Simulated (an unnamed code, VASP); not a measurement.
BaO: VASP beside the unnamed code

The input POSCAR:

```
BaO
1.0
    0.0000000000      2.8273815352      2.8273815352
    2.8273815352      0.0000000000      2.8273815352
    2.8273815352      2.8273815352      0.0000000000
Ba O
1 1
Direct
    0.0000000000      0.0000000000      0.0000000000
    0.5000000000      0.5000000000      0.5000000000
```

Contents of INCAR.step1:

```
PREC     = Accurate       # precision mode
ENCUT    = 660            # plane-wave cutoff, eV
ISMEAR   = 0              # smearing method
SIGMA    = 0.01           # smearing width, eV
LREAL    = False          # projectors in reciprocal space
LASPH    = True           # aspherical terms in the spheres
NELM     = 200            # most SCF steps
MAGMOM   = 0 0 0 0 0 0    # initial moments
LSORBIT  = True           # spin-orbit coupling
GGA_COMPAT= False        
NBANDS   = 28             # bands
GGA      = PE             # functional
ALGO     = Normal         # electronic algorithm
EDIFF    = 1E-5           # SCF threshold, eV
LWAVE    = True           # write WAVECAR
LCHARG   = False          # write CHGCAR
```

The input INCAR.step2:

```
PREC     = Accurate       # precision mode
ENCUT    = 660            # plane-wave cutoff, eV
EDIFF    = 1E-6           # SCF threshold, eV
ISMEAR   = 0              # smearing method
SIGMA    = 0.01           # smearing width, eV
LREAL    = False          # projectors in reciprocal space
LASPH    = True           # aspherical terms in the spheres
NELM     = 200            # most SCF steps
ALGO     = Normal         # electronic algorithm
ISIF     = 2              # what is computed and relaxed
LWAVE    = False          # write WAVECAR
LCHARG   = False          # write CHGCAR
MAGMOM   = 0 0 0 0 0 0    # initial moments
LORBIT   = 11             # projections on sites
LSORBIT  = True           # spin-orbit coupling
GGA_COMPAT= False        
LORBMOM  = True         
METAGGA  = R2SCAN         # meta-GGA
LMIXTAU  = True         
NBANDS   = 28             # bands
ISTART   = 1
```

KPOINTS

```
Automatic mesh
0
Gamma
  8 8 8
```

Input for the unnamed code:

```yaml
crystal:
  lattice:
    - [0.0, 2.8273815352, 2.8273815352]
    - [2.8273815352, 0.0, 2.8273815352]
    - [2.8273815352, 2.8273815352, 0.0]
  atoms:
    - { symbol: Ba, position: [0.0, 0.0, 0.0] }
    - { symbol: O, position: [0.5, 0.5, 0.5] }
kpoints:
  mp_grid: { grid: [8, 8, 8] }
  band_path:
    path:
      - [0.0, 0.0, 0.0]
      - [0.5, 0.0, 0.5]
      - [0.625, 0.25, 0.625]
      - [0.375, 0.375, 0.75]
      - [0.5, 0.5, 0.5]
      - [0.5, 0.25, 0.75]
      - [0.0, 0.5, 0.5]
    npoints: 1
hamiltonian:
  xc: r2scan
scf:
  occupations: { method: fixed }
  n_extra_bands: 8
magnetization:
  noncollinear: true
  spin_orbit: true
output:
  forces: true
  stress: true
  eigenvalues: true
```

Change from the starting cell: hydrostatic strain +2.0%.

Alike in both runs: task single point; functional r2SCAN; k mesh 8 × 8 × 8; non-collinear spin, spin-orbit coupling.

|  | VASP | unnamed code |
| --- | --- | --- |
| version | VASP 6.6.1 | unnamed code |
| potentials or method | VASP PAW PBE potentials, release 64 (Ba_sv, O) | plane waves, PAW |
| plane-wave cutoff (eV) | 660 | 500 |
| occupations | gaussian, width 0.01 eV | fixed |
| valence electrons in the cell | 16 | 16 |

The unnamed code gave:

| Quantity | Value |
| --- | --- |
| pressure (GPa) | -3.9 |

What did VASP give for the same quantities?

Pressure (GPa): -2.7.

VASP's potentials were made for PBE, not for r2SCAN.

Time and hardware:

- unnamed code: 14 s of wall time on 1 NVIDIA H100 GPU, with 2 threads of an AMD EPYC 7R13 (Zen 3).

Each run was timed once on a host shared with other jobs, which can slow it. A run may also have computed things that aren't shown. The unnamed code was a development build. These times show the scale of the cost.
